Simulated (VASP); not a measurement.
Here is a VASP 6.6.1 calculation.

The input INCAR:

```
  PREC = Accurate
  ENCUT = 600
  EDIFF = 1E-6
  ISMEAR = -1
  SIGMA = 0.05
  LREAL = False
  LASPH = True
  NELM = 120
  ALGO = Normal
  ISIF = 2
  LWAVE = False
  LCHARG = False
  GGA = PE
  NBANDS = 44
  GGA_COMPAT = False
```

File KPOINTS:

```
regular mesh
0
Gamma
  5 5 3
```

Contents of POSCAR:

```
SiO2
1.0
    4.9820000000     -0.0249100000      0.0000000000
   -0.0249100000      4.9820000000      0.0000000000
    0.0000000000      0.0000000000      6.9630000000
Si O
4 8
Direct
    0.8034014192      0.1965985808      0.7500000000
    0.6955524238      0.6955524238      0.5000000000
    0.1965985808      0.8034014192      0.2500000000
    0.3044475762      0.3044475762      0.0000000000
    0.1138459727      0.2383015455      0.8161760218
    0.2636877350      0.6141192724      0.0663610429
    0.8861540273      0.7616984545      0.3161760218
    0.7363122650      0.3858807276      0.5663610429
    0.6141192724      0.2636877350      0.9336389571
    0.7616984545      0.8861540273      0.6838239782
    0.3858807276      0.7363122650      0.4336389571
    0.2383015455      0.1138459727      0.1838239782
```

Potentials or basis: VASP PAW PBE potentials, release 64 (Si, O).

Command:

```bash
$ cat potpaw_PBE.64/Si/POTCAR potpaw_PBE.64/O/POTCAR > POTCAR
$ mpirun -np 1 vasp_std > vasp.out
```

Question: Predict the band gap on the k mesh.

Answer: 5.61 eV, direct.

Question: Estimate the pressure.

Answer: 0.9 GPa.

Forces in eV/Å, atoms in the order of the input:
```
Si   0.021 -0.021  0.000
Si  -0.020 -0.020  0.000
Si  -0.021  0.021  0.000
Si   0.020  0.020  0.000
O   -0.006  0.001  0.004
O   -0.001 -0.006  0.004
O    0.006 -0.001  0.004
O    0.001  0.006  0.004
O   -0.006 -0.001 -0.004
O   -0.001  0.006 -0.004
O    0.006  0.001 -0.004
O    0.001 -0.006 -0.004
```

A k mesh can miss the band edges. As with any semilocal functional, this PBE gap is likely too small.

The PBE single point behind this (12 atoms in its input) took 1.9 min on one MPI rank of Intel Xeon Platinum 8375C (Ice Lake). The host was shared with other jobs, which can slow a run.
